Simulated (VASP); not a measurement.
# TmH2 (P6_3/mmc) in VASP: a series of runs

TmH2 is run at these levels: PBE; tasks: single point.

Everything below comes from runs of VASP 6.6.1. Logs are shortened: lines on timing, memory, paths and dates and some standing lists are left out, and cuts for length are marked.

**1. The cell of the first run**

Symmetry: P6_3/mmc, No. 194, hexagonal system. The conventional cell has a = 3.621 Å, b = 3.621 Å, c = 5.482 Å, α = 90.00°, β = 90.00°, γ = 120.00°. Within 2.8 Å of Tm (site symmetry -6m2) lie 11 H at 2.09 to 2.74 Å. H (site symmetry -6m2) has 5 Tm at 2.09 to 2.74 Å and 6 H at 2.50 Å within 2.8 Å. H (site symmetry -3m) has 6 Tm at 2.50 Å and 8 H at 2.50 to 2.74 Å within 3.3 Å.

The cell was generated, and may not be a known phase.

**2. Single point, PBE**

INCAR

```
  ALGO = Normal
  EDIFF = 1E-6
  ENCUT = 500
  GGA = PE
  GGA_COMPAT = F
  ISIF = 2
  ISMEAR = 0
  LASPH = T
  LCHARG = T
  LELF = T
  LMAXMIX = 6
  LREAL = F
  LVHAR = T
  LWAVE = F
  NBANDS = 20
  NELM = 200
  PREC = Accurate
  SIGMA = 0.1
```

KPOINTS

```
k-points
0
Gamma
  6 6 4
```

POSCAR

```
TmH2
1.0
    3.6207219733      0.0000000025      0.0000000000
   -1.8103609888      3.1356372077      0.0000000000
    0.0000000000      0.0000000000      5.4824543080
Tm H
2 4
Direct
    0.3333333333      0.6666666667      0.2500000000
    0.6666666667      0.3333333333      0.7500000000
    0.3333333333      0.6666666667      0.7500000000
    0.6666666667      0.3333333333      0.2500000000
    0.0000000000      0.0000000000      0.0000000000
    0.0000000000      0.0000000000      0.5000000000
```

Potentials or basis: VASP PAW PBE potentials, release 64 (Tm_3, H), 4f in core.

Launch:

```console
cat potpaw_PBE.64/Tm_3/POTCAR potpaw_PBE.64/H/POTCAR > POTCAR
mpirun -np 1 vasp_std > vasp.out
```

OUTCAR:

```text
EDIFF = 1E-6
   ENCUT = 500
   GGA = PE
   ISIF = 2
   ISMEAR = 0
   LASPH = T
   LREAL = F
   NELM = 200
   PREC = Accurate

 ion  position               nearest neighbor table
   1  0.333  0.667  0.250-   4 2.09   4 2.09   4 2.09   2 3.45   2 3.45   2 3.45   2 3.45   2 3.45
                             2 3.45
   2  0.667  0.333  0.750-   3 2.09   3 2.09   3 2.09   1 3.45   1 3.45   1 3.45   1 3.45   1 3.45
                             1 3.45
   3  0.333  0.667  0.750-   2 2.09   2 2.09   2 2.09
   4  0.667  0.333  0.250-   1 2.09   1 2.09   1 2.09
   5  0.000  0.000  0.000-
   6  0.000  0.000  0.500-

  LATTYP: Found a hexagonal cell.
 ALAT       =     3.6207219733
 C/A-ratio  =     1.5141881504

  Lattice vectors:

 A1 = (   3.6207219733,   0.0000000025,   0.0000000000)
 A2 = (  -1.8103609888,   3.1356372077,   0.0000000000)
 A3 = (   0.0000000000,   0.0000000000,   5.4824543080)

Analysis of symmetry for initial positions (statically):
=====================================================================
 Subroutine PRICEL returns:
 Original cell was already a primitive cell.

 Routine SETGRP: Setting up the symmetry group for a
 hexagonal supercell.

 Subroutine GETGRP returns: Found 24 space group operations
 (whereof 12 operations were pure point group operations)
 out of a pool of 24 trial point group operations.

The static configuration has the point symmetry D_3d.
 The point group associated with its full space group is D_6h.

Analysis of symmetry for dynamics (positions and initial velocities):
=====================================================================
 Subroutine PRICEL returns:
 Original cell was already a primitive cell.

 Routine SETGRP: Setting up the symmetry group for a
 hexagonal supercell.

 Subroutine GETGRP returns: Found 24 space group operations
 (whereof 12 operations were pure point group operations)
 out of a pool of 24 trial point group operations.

The dynamic configuration has the point symmetry D_3d.
 The point group associated with its full space group is D_6h.

 Subroutine INISYM returns: Found 24 space group operations
 (whereof 12 operations are pure point group operations),
 and found     1 'primitive' translations

----------------------------------------------------------------------------------------

                                     Primitive cell

  volume of cell :      62.2438

  direct lattice vectors                    reciprocal lattice vectors
     3.620721973  0.000000003  0.000000000     0.276188011  0.159457223  0.000000000
    -1.810360989  3.135637208  0.000000000    -0.000000000  0.318914445  0.000000000
     0.000000000  0.000000000  5.482454308     0.000000000  0.000000000  0.182400061

  length of vectors
     3.620721973  3.620721973  5.482454308     0.318914445  0.318914445  0.182400061

  position of ions in fractional coordinates (direct lattice)
     0.333333333  0.666666667  0.250000000
     0.666666667  0.333333333  0.750000000
     0.333333333  0.666666667  0.750000000
     0.666666667  0.333333333  0.250000000
     0.000000000  0.000000000  0.000000000
     0.000000000  0.000000000  0.500000000

  ion indices of the primitive-cell ions
   primitive index   ion index
                 1           1
                 2           2
                 3           3
                 4           4
                 5           5
                 6           6

----------------------------------------------------------------------------------------

 KPOINTS: k-points

Automatic generation of k-mesh.
 Grid dimensions read from file:
 generate k-points for:    6    6    4

 Generating k-lattice:

  Cartesian coordinates                     Fractional coordinates (reciprocal lattice)
     0.046031335  0.026576204  0.000000000     0.166666667 -0.000000000  0.000000000
    -0.000000000  0.053152407  0.000000000     0.000000000  0.166666667  0.000000000
     0.000000000  0.000000000  0.045600015     0.000000000  0.000000000  0.250000000

  Length of vectors
     0.053152407  0.053152407  0.045600015

  Shift w.r.t. Gamma in fractional coordinates (k-lattice)
     0.000000000  0.000000000  0.000000000

 Subroutine IBZKPT returns following result:
 ===========================================

 Found     21 irreducible k-points:

 Following reciprocal coordinates:
            Coordinates               Weight
  0.000000  0.000000  0.000000      1.000000
  0.166667  0.000000  0.000000      6.000000
  0.333333  0.000000  0.000000      6.000000
  0.500000  0.000000  0.000000      3.000000
  0.166667  0.166667  0.000000      6.000000
  0.333333  0.166667  0.000000     12.000000
[... 13 lines left out ...]
  0.333333  0.166667  0.500000     12.000000
  0.333333  0.333333  0.500000      2.000000
   k-points           NKPTS =     21   k-points in BZ     NKDIM =     21   number of bands    NBANDS=     20
   number of dos      NEDOS =    301   number of ions     NIONS =      6
   total plane-waves  NPLWV =  31360
   dimension x,y,z NGX =    28 NGY =   28 NGZ =   40
   dimension x,y,z NGXF=    56 NGYF=   56 NGZF=   80
   ions per type =               2   4
   NGX,Y,Z   is equivalent  to a cutoff of  12.86, 12.86, 12.13 a.u.
   NGXF,Y,Z  is equivalent  to a cutoff of  25.71, 25.71, 24.26 a.u.
 SYSTEM =  unknown system
   PREC   = accura    normal or accurate (medium, high low for compatibility)
   ISTART =      0    job   : 0-new  1-cont  2-samecut
   ICHARG =      2    charge: 1-file 2-atom 10-const
   ISPIN  =      1    spin polarized calculation?
   LNONCOLLINEAR =      F non collinear calculations
   LSORBIT =      F    spin-orbit coupling
   LASPH  =      T    aspherical Exc in radial PAW
   ENCUT  =  500.0 eV  36.75 Ry    6.06 a.u.   6.60  6.60 10.00*2*pi/ulx,y,z
   NELM   =    200;   NELMIN=  2; NELMDL= -5     # of ELM steps
   EDIFF  = 0.1E-05   stopping-criterion for ELM
   LREAL  =      F    real-space projection
   EDIFFG = 0.1E-04   stopping-criterion for IOM
   NSW    =      0    number of steps for IOM
[... 5 lines left out ...]
   TEBEG  =    0.0;   TEEND  =   0.0 temperature during run
   PSTRESS=    0.0 pullay stress
   NELECT =      22.0000    total number of electrons
   NUPDOWN=      -1.0000    fix difference up-down
   EMIN   =  10.00;   EMAX   =-10.00  energy-range for DOS
   EFERMI =   0.00;   METHOD = LEGACY
   ISMEAR =     0;   SIGMA  =   0.10  broadening in eV -4-tet -1-fermi 0-gaus
   EFERMI_NEDOS =   21; number of points for ismear=-14 and -15
   IALGO  =     38    algorithm
   IMIX   =      4    mixing-type and parameters
     AMIX     =   0.40;   BMIX     =  1.00
     AMIX_MAG =   1.60;   BMIX_MAG =  1.00
  volume/ion in A,a.u.               =      10.37        70.01
  Fermi-wavevector in a.u.,A,eV,Ry     =   1.157489  2.187338 18.228840  1.339782
  Thomas-Fermi vector in A             =   2.294100
   LORBIT       =      0    0 simple, 1 ext, 2 COOP (PROOUT), +10 PAW based schemes
   GGA     = PE    functional components
   LHFCALC =     F    Hartree Fock is set to
   AEXX    =    0.0000 exact exchange contribution
   IVDW    =     0    specifies the selected vdW correction
   LEPSILON=     F    determine dielectric tensor
   LRPA    =     F    only Hartree local field effects (RPA)
 non-spin polarized calculation
 Gauss-broadening in eV      SIGMA  =   0.10
  energy-cutoff  :      500.00
  volume of cell :       62.24
 maximum number of plane-waves:      1622
 NGX is ok and might be reduce to    28
   NGX = 13   NGY = 13   NGZ = 19

 number of electron      21.9999999 magnetization

 Free energy of the ion-electron system (eV)
  ---------------------------------------------------
  ext. energy  EPLUGINS =         0.00000000
  ---------------------------------------------------
  free energy    TOTEN  =       -24.80919883 eV

  energy without entropy =      -24.79594098  energy(sigma->0) =      -24.80256991

 E-fermi :   4.3152     XC(G=0): -10.6047

 val. band max:        4.3137382508   @ k =   0.3333   0.3333   0.0000
 cond. band min:       4.3152613694   @ k =   0.1667   0.1667   0.2500
 fundamental gap:      0.0015231186
 Fermi energy:         4.3152346926

 k-point     1 :       0.0000    0.0000    0.0000
  band No.  band energies     occupation
      1     -21.8961      2.00000
      2     -21.5706      2.00000
      3     -21.5706      2.00000
      4     -21.4684      2.00000
      5     -21.4684      2.00000
      6     -21.2644      2.00000
[... 12 lines left out ...]
     19       8.6099      0.00000
     20       9.3299      0.00000

 k-point     2 :       0.1667    0.0000    0.0000
  band No.  band energies     occupation
      1     -21.8461      2.00000
      2     -21.6674      2.00000
      3     -21.6012      2.00000
      4     -21.5712      2.00000
      5     -21.4781      2.00000
      6     -21.2905      2.00000
[... 12 lines left out ...]
     19       9.7579      0.00000
     20      10.3360      0.00000

 k-point     3 :       0.3333    0.0000    0.0000
  band No.  band energies     occupation
      1     -21.8667      2.00000
      2     -21.7562      2.00000
      3     -21.7239      2.00000
      4     -21.6578      2.00000
      5     -21.5016      2.00000
      6     -21.3646      2.00000
[... 12 lines left out ...]
     19       9.9096      0.00000
     20      10.6821      0.00000

 k-point     4 :       0.5000    0.0000    0.0000
  band No.  band energies     occupation
      1     -21.9669      2.00000
      2     -21.8412      2.00000
      3     -21.6846      2.00000
      4     -21.6320      2.00000
      5     -21.5145      2.00000
      6     -21.4322      2.00000
[... 360 lines left out ...]
 k-point    20 :       0.3333    0.1667    0.5000
  band No.  band energies     occupation
      1     -21.9385      2.00000
      2     -21.9385      2.00000
      3     -21.6648      2.00000
      4     -21.6648      2.00000
      5     -21.4325      2.00000
      6     -21.4325      2.00000
[... 12 lines left out ...]
     19      10.1478      0.00000
     20      10.1478      0.00000

 k-point    21 :       0.3333    0.3333    0.5000
  band No.  band energies     occupation
      1     -21.9110      2.00000
      2     -21.9110      2.00000
      3     -21.7591      2.00000
      4     -21.7591      2.00000
      5     -21.4171      2.00000
      6     -21.4171      2.00000
[... 12 lines left out ...]
     19      11.1707      0.00000
     20      11.1739      0.00000

------------------------ aborting loop because EDIFF is reached ----------------------------------------

  FORCE on cell =-STRESS in cart. coord.  units (eV):
  Direction    XX          YY          ZZ          XY          YZ          ZX
  --------------------------------------------------------------------------------------
  -------------------------------------------------------------------------------------
  Total        0.2160340      0.2160340      0.0987782      0.0000000      0.0000000     -0.0000000
  in kB        5.5607928      5.5607928      2.5425856      0.0000000      0.0000000     -0.0000000
  external PRESSURE =       4.5547237 kB  Pullay stress =       0.0000000 kB

 VOLUME and BASIS-vectors are now :
 -----------------------------------------------------------------------------
  energy-cutoff  :      500.00
  volume of cell :       62.24
      direct lattice vectors                 reciprocal lattice vectors
     3.620721973  0.000000003  0.000000000     0.276188011  0.159457223  0.000000000
    -1.810360989  3.135637208  0.000000000    -0.000000000  0.318914445  0.000000000
     0.000000000  0.000000000  5.482454308     0.000000000  0.000000000  0.182400061

 POSITION                                       TOTAL-FORCE (eV/Angst)
 -----------------------------------------------------------------------------------
     -0.00000      2.09042      1.37061         0.000000     -0.000000      0.000000
      1.81036      1.04521      4.11184        -0.000000     -0.000000      0.000000
     -0.00000      2.09042      4.11184        -0.000000      0.000000      0.000000
      1.81036      1.04521      1.37061         0.000000     -0.000000      0.000000
      0.00000      0.00000      0.00000        -0.000000      0.000000      0.000000
      0.00000      0.00000      2.74123        -0.000000      0.000000      0.000000
 -----------------------------------------------------------------------------------
    total drift:                               -0.000000     -0.000000     -0.000000

  FREE ENERGIE OF THE ION-ELECTRON SYSTEM (eV)
  ---------------------------------------------------
  free  energy   TOTEN  =       -24.8091988268 eV

  energy  without entropy=      -24.7959409834  energy(sigma->0) =      -24.80256991
```

Wall time 16 s (1 thread of AMD EPYC 9R45 (Zen 5), shared host); peak memory 0.16 GiB.

Results:

```
Free energy            : -24.8092 eV
Pressure               : 0.5 GPa
Band gap on the k mesh : zero (bands 11 and 12 overlap by 2.35 eV)
```

Caveat: spin-orbit coupling is left out, which moves the levels of the heavy elements; the 4f electrons are frozen in the core, so they carry no moment and show no levels. Spin polarisation is off, so any magnetic state and its effect on volume and gap are missing.

(Part 1 of 2 ends here.)

The gap in the log of VASP goes by the Fermi energy; the results here count the filled bands.